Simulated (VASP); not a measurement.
## ZnO: single point with PBE

System: ZnO, a slab with vacuum.

```
CELL_PARAMETERS angstrom
3.27910 0.00000 0.00000
0.00000 5.29399 0.00000
0.00000 0.00000 19.78640
ATOMIC_POSITIONS crystal
Zn 0.00000 0.08610 0.42733
Zn 0.50000 0.55953 0.43794
Zn 0.50000 0.05953 0.56206
Zn 0.00000 0.58610 0.57267
O 0.00000 0.42797 0.40334
O 0.50000 0.92640 0.45447
O 0.50000 0.42640 0.54553
O 0.00000 0.92797 0.59666
```

* Program: VASP 6.6.1
* Task: single point
* Functional: PBE
* Potentials or basis: VASP PAW PBE potentials, release 64 (Zn, O)
* Cutoff: 520 eV
* k mesh: 9 × 6 × 1
* Occupations: fermi-dirac, width 0.02 eV
* Spin: no spin polarisation
* Dipole correction: yes
* Further INCAR settings: ALGO = Normal; EDIFF = 1e-07; NBANDS = 46

```json
{"Largest force": "0.094 eV/Å", "Band gap on the k mesh": "1.31 eV"}
```

Forces on the atoms (eV/Å):
```
Zn   0.000 -0.035 -0.023
Zn   0.000  0.018  0.031
Zn   0.000  0.018 -0.031
Zn   0.000 -0.035  0.023
O    0.000  0.038 -0.086
O    0.000 -0.021  0.046
O    0.000 -0.021 -0.046
O    0.000  0.038  0.086
```

Levels at points of the mesh, in eV from the valence-band top:
```csv
k point,band 32,band 33,band 34,band 35,band 36,band 37,band 38,band 39,band 40,band 41
"(0.00, 0.00, 0.00)",-0.91,-0.55,-0.26,-0.23,0.00,1.31,3.00,5.03,5.66,5.84
"(0.00, 0.50, 0.00)",-1.22,-0.60,-0.60,-0.58,-0.58,3.43,3.43,4.67,4.67,5.48
```

It took 12 min on 1 thread of Oxide Virtual Turin-like Processor, on a shared host, peak memory 0.47 GiB.
